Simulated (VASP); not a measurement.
# Rb4P: single point with PBE

Crystal: Rb4P.

```
Rb P
1.0
     5.86585    0.00000    0.00000
     0.00000    5.86585    0.00000
     0.00000    0.00000   17.54544
Rb P
8 2
Direct
  0.50000 0.00000 0.10786
  0.50000 0.00000 0.60786
  0.00000 0.50000 0.39214
  0.00000 0.50000 0.89214
  0.50000 0.00000 0.39214
  0.50000 0.00000 0.89214
  0.00000 0.50000 0.10786
  0.00000 0.50000 0.60786
  0.00000 0.00000 0.00000
  0.00000 0.00000 0.50000
```

```
Program                : VASP 6.6.1
Task                   : single point
Functional             : PBE
Potentials or basis    : VASP PAW PBE potentials, release 64 (Rb_sv, P)
Cutoff                 : 520 eV
k mesh                 : 4 × 4 × 2
Occupations            : gaussian, width 0.2 eV
Spin                   : no spin polarisation
Dipole correction      : no
Further INCAR settings : ALGO = Normal; EDIFF = 1e-06; NBANDS = 52
```

- Pressure: 0.0 GPa
- Largest force: 0.009 eV/Å
- Band gap on the k mesh: zero (bands 41 and 42 overlap by 1.30 eV)

Forces on the atoms (eV/Å):
```
Rb   0.000  0.000  0.009
Rb   0.000  0.000  0.009
Rb   0.000  0.000 -0.009
Rb   0.000  0.000 -0.009
Rb   0.000  0.000 -0.009
Rb   0.000  0.000 -0.009
Rb   0.000  0.000  0.009
Rb   0.000  0.000  0.009
P    0.000  0.000  0.000
P    0.000  0.000  0.000
```

Levels at points of the mesh, in eV from the Fermi level:
| k point | band 39 | band 40 | band 41 | band 42 | band 43 | band 44 |
| --- | --- | --- | --- | --- | --- | --- |
| (0.00, 0.00, 0.00) | -0.56 | -0.55 | -0.55 | -0.26 | -0.21 | 0.89 |
| (0.50, 0.00, 0.00) | -0.53 | -0.52 | -0.04 | 0.19 | 0.19 | 0.74 |
| (0.50, 0.50, 0.00) | -0.30 | -0.27 | 0.74 | 0.76 | 1.07 | 1.07 |
| (0.00, 0.00, 0.50) | -0.55 | -0.55 | -0.55 | -0.55 | 0.39 | 0.39 |
| (0.50, 0.00, 0.50) | -0.52 | -0.52 | 0.08 | 0.08 | 0.44 | 0.44 |
| (0.50, 0.50, 0.50) | -0.29 | -0.29 | 0.75 | 0.75 | 1.07 | 1.07 |

Wall time 7 min on 1 thread of AMD EPYC 9R45 96-Core Processor (Zen 5), on a shared host, peak memory 0.79 GiB.
